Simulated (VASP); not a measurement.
# Ca2I (Fm-3m) in VASP: further runs, part 2 of 2

VASP 6.6.1.

## 4. Relaxation of cell and atoms, PBE

INCAR reads:

```
SYSTEM = Ca2I
PREC     = Accurate       ! precision mode
ENCUT    = 600            ! plane-wave cutoff, eV
EDIFF    = 1E-7           ! SCF threshold, eV
ISMEAR   = 0              ! smearing method
SIGMA    = 0.1            ! smearing width, eV
LREAL    = .False.        ! projectors in reciprocal space
LASPH    = .True.         ! aspherical terms in the spheres
NELM     = 80             ! most SCF steps
ALGO     = Normal         ! electronic algorithm
ISIF     = 3              ! what is computed and relaxed
LWAVE    = .False.        ! write WAVECAR
LCHARG   = .False.        ! write CHGCAR
GGA      = PE             ! functional
IBRION   = 2              ! ionic algorithm
NSW      = 90             ! ionic steps
EDIFFG   = -0.04          ! ionic threshold
```

KPOINTS reads:

```
regular mesh
0
Gamma
  4 4 4
  0 0 0
```

POSCAR reads:

```
Ca2I
1.0
    0.0000000000      3.6448728405      3.6448728405
    3.6448728405      0.0000000000      3.6448728405
    3.6448728405      3.6448728405      0.0000000000
Ca I
2 1
Direct
    0.2500000000      0.2500000000      0.2500000000
    0.7500000000      0.7500000000      0.7500000000
    0.0000000000      0.0000000000      0.0000000000
```

The run is started by

```console
$ cat potpaw_PBE.64/Ca_sv/POTCAR potpaw_PBE.64/I/POTCAR > POTCAR
$ mpirun -np 1 vasp_std > vasp.out
```

Run time: 49 s. Hardware: 1 thread of Intel Xeon Platinum 8488C (Sapphire Rapids), shared host; peak memory 0.27 GiB.

The run converged. Its results:

```yaml
Free_energy: -6.0750 eV
Relaxed_volume: 40.33 Å³/atom
Relaxed_cell: a = 5.551 Å, b = 5.551 Å, c = 5.551 Å, α = 60.00°, β = 60.00°, γ = 60.00°
Space_group_after_relaxing_to_0.1_Å: Fm-3m (No. 225)
Energy_gained_by_relaxing: 97.4 meV/atom
Ionic_steps: 3
Pressure_after_relaxing: -0.1 GPa
Band_gap_on_the_k_mesh: zero (an odd number of electrons rules out a gap without spin polarisation)
```

The path:
```
step  energy change (eV)  largest force (eV/Å)  pressure (GPa)  volume (Å³)
   1              0.0000                0.0000            4.58        96.84
   2             -0.2494                0.0000            1.49       110.37
   3             -0.2921                0.0000           -0.07       120.98
```

Final structure:
```xyz
3
Lattice="0.0000 3.9255 3.9255 3.9255 0.0000 3.9255 3.9255 3.9255 0.0000" Properties=species:S:1:pos:R:3 pbc="T T T"
Ca    1.9627    1.9627    1.9627
Ca    5.8882    5.8882    5.8882
I     0.0000    0.0000    0.0000
```

Levels at points of the mesh, in eV from the Fermi level:
```csv
k point,band 9,band 10,band 11,band 12,band 13,band 14,band 15,band 16,band 17
"(0.00, 0.00, 0.00)",-14.99,-5.19,-5.19,-5.19,-2.29,0.16,0.16,1.89,1.89
"(0.50, 0.00, 0.00)",-14.92,-5.80,-5.18,-5.18,-0.59,0.36,0.47,0.47,1.56
"(0.50, 0.50, 0.00)",-14.90,-5.86,-5.22,-5.22,-0.93,-0.45,0.80,1.48,1.83
```

Caveat: the k points lie up to 0.35 Å⁻¹ apart in the final cell, too coarse for converged energies and pressures of a metal; the volume moved by over 15 % at a fixed basis, so the end points are rough; spin-orbit coupling is left out, which moves the levels of the heavy elements.

## 5. Single point, PBE

This run uses another cell than the first one, of 40.33 Å³/atom.

INCAR reads:

```
PREC = Accurate ; ENCUT = 520
EDIFF = 1E-6 ; ISMEAR = 0
SIGMA = 0.1 ; LREAL = False
LASPH = True ; NELM = 80
ALGO = Normal ; ISIF = 2
LWAVE = False ; LCHARG = False
GGA = PE ; NBANDS = 20
```

KPOINTS reads:

```
regular mesh
0
Gamma
  10 10 10
```

POSCAR reads:

```
Ca2I
1.0
    0.0000000000      3.9257558207      3.9257558207
    3.9257558207      0.0000000000      3.9257558207
    3.9257558207      3.9257558207      0.0000000000
Ca I
2 1
Direct
    0.2500000000      0.2500000000      0.2500000000
    0.7500000000      0.7500000000      0.7500000000
    0.0000000000      0.0000000000      0.0000000000
```

The run is started by

```console
$ cat potpaw_PBE.64/Ca_sv/POTCAR potpaw_PBE.64/I/POTCAR > POTCAR
$ mpirun -np 1 vasp_std > vasp.out
```

Run time: 88 s. Hardware: 1 thread of Intel Xeon Platinum 8488C (Sapphire Rapids), shared host; peak memory 0.32 GiB.

The run converged. Its results:

* Free energy: -6.0797 eV
* Pressure: 0.0 GPa
* Band gap on the k mesh: zero (an odd number of electrons rules out a gap without spin polarisation)

Levels at points of the mesh, in eV from the Fermi level:
| k point | band 10 | band 11 | band 12 | band 13 | band 14 | band 15 | band 16 | band 17 |
| --- | --- | --- | --- | --- | --- | --- | --- | --- |
| (0.00, 0.00, 0.00) | -5.19 | -5.19 | -5.19 | -2.30 | 0.15 | 0.15 | 1.88 | 1.88 |
| (0.50, 0.00, 0.00) | -5.81 | -5.18 | -5.18 | -0.61 | 0.34 | 0.46 | 0.46 | 1.55 |
| (0.50, 0.50, 0.00) | -5.86 | -5.23 | -5.23 | -0.94 | -0.46 | 0.78 | 1.47 | 1.81 |

Caveat: spin-orbit coupling is left out, which moves the levels of the heavy elements.

## 6. Relaxation of cell and atoms, PBE

This run uses another cell than the first one, of 39.39 Å³/atom.

INCAR reads:

```
PREC     = Accurate       # precision mode
ENCUT    = 600            # plane-wave cutoff, eV
EDIFF    = 1E-6           # SCF threshold, eV
ISMEAR   = 0              # smearing method
SIGMA    = 0.1            # smearing width, eV
LREAL    = F              # projectors in reciprocal space
LASPH    = T              # aspherical terms in the spheres
NELM     = 100            # most SCF steps
ALGO     = Normal         # electronic algorithm
ISIF     = 3              # what is computed and relaxed
LWAVE    = F              # write WAVECAR
LCHARG   = F              # write CHGCAR
GGA      = PE             # functional
IBRION   = 2              # ionic algorithm
NSW      = 100            # ionic steps
EDIFFG   = -0.01          # ionic threshold
```

KPOINTS reads:

```
Automatic mesh
0
Gamma
  10 10 10
```

POSCAR reads:

```
Ca2I
1.0
    0.0000000000      3.8949057115      3.8949057115
    3.8949057115      0.0000000000      3.8949057115
    3.8949057115      3.8949057115      0.0000000000
Ca I
2 1
Direct
    0.2500000000      0.2500000000      0.2500000000
    0.7500000000      0.7500000000      0.7500000000
    0.0000000000      0.0000000000      0.0000000000
```

Potentials or basis: VASP PAW PBE potentials, release 64 (Ca_sv, I).

The run is started by

```console
$ cat potpaw_PBE.64/Ca_sv/POTCAR potpaw_PBE.64/I/POTCAR > POTCAR
$ mpirun -np 1 vasp_std > vasp.out
```

Wall time 3.2 min (1 thread of Intel Xeon Platinum 8488C (Sapphire Rapids), shared host); peak memory 0.42 GiB.

It converged, with:

```yaml
Free_energy: -6.0796 eV
Relaxed_volume: 40.43 Å³/atom
Relaxed_cell: a = 5.556 Å, b = 5.556 Å, c = 5.556 Å, α = 60.00°, β = 60.00°, γ = 60.00°
Space_group_after_relaxing_to_0.1_Å: Fm-3m (No. 225)
Energy_gained_by_relaxing: 1.2 meV/atom
Ionic_steps: 3
Pressure_after_relaxing: 0.0 GPa
Band_gap_on_the_k_mesh: zero (an odd number of electrons rules out a gap without spin polarisation)
```

The path:
```tsv
step	energy change (eV)	largest force (eV/Å)	pressure (GPa)	volume (Å³)
1	0.0000	0.0000	0.38	118.17
2	-0.0028	0.0000	0.18	119.77
3	-0.0036	0.0000	0.00	121.28
```

Final structure:
```cif
data_structure
_symmetry_space_group_name_H-M 'P 1'
_symmetry_Int_Tables_number 1
_cell_length_a 5.5560
_cell_length_b 5.5560
_cell_length_c 5.5560
_cell_angle_alpha 60.000
_cell_angle_beta 60.000
_cell_angle_gamma 60.000
_cell_volume 121.28
loop_
_atom_site_label
_atom_site_type_symbol
_atom_site_fract_x
_atom_site_fract_y
_atom_site_fract_z
_atom_site_occupancy
Ca1 Ca 0.25000 0.25000 0.25000 1
Ca2 Ca 0.75000 0.75000 0.75000 1
I1 I 0.00000 0.00000 0.00000 1
```

Levels at points of the mesh, in eV from the Fermi level:
| k point | band 10 | band 11 | band 12 | band 13 | band 14 | band 15 | band 16 | band 17 |
| --- | --- | --- | --- | --- | --- | --- | --- | --- |
| (0.00, 0.00, 0.00) | -5.18 | -5.18 | -5.18 | -2.31 | 0.15 | 0.15 | 1.87 | 1.87 |
| (0.50, 0.00, 0.00) | -5.80 | -5.18 | -5.18 | -0.61 | 0.34 | 0.46 | 0.46 | 1.55 |
| (0.50, 0.50, 0.00) | -5.86 | -5.22 | -5.22 | -0.93 | -0.46 | 0.78 | 1.46 | 1.82 |

Caveat: spin-orbit coupling is left out, which moves the levels of the heavy elements.

## 7. The runs side by side

| task | cell | k mesh | cutoff (eV) | gap on the mesh (eV) | pressure (GPa) | relaxed volume (Å³/atom) |
| --- | --- | --- | --- | --- | --- | --- |
| single point | a = 5.155 Å, angles 60.0°, 3 atoms | 4 × 4 × 4 | 520 | none | 4.6 | - |
| single point | a = 5.508 Å, angles 60.0°, 3 atoms | 4 × 4 × 4 | 520 | none | 0.3 | - |
| relaxation of cell and atoms | relaxed from a = 5.155 Å, angles 60.0°, 3 atoms | 4 × 4 × 4 | 600 | none | -0.1 | 40.33 |
| single point | a = 5.552 Å, angles 60.0°, 3 atoms | 10 × 10 × 10 | 520 | none | 0.0 | - |
| relaxation of cell and atoms | relaxed from a = 5.508 Å, angles 60.0°, 3 atoms | 10 × 10 × 10 | 600 | none | 0.0 | 40.43 |

Alike in all rows: level PBE; potentials or basis VASP PAW PBE potentials, release 64 (Ca_sv, I); no spin polarisation; smearing gaussian 0.1 eV.

Caveats: some runs use coarse meshes; spin-orbit coupling is left out, which moves the levels of the heavy elements; the volume moved by over 15 % at a fixed basis, so the end points are rough (at least some runs).

Total energies depend on the potentials used, so only differences within one code and one set of settings carry meaning.
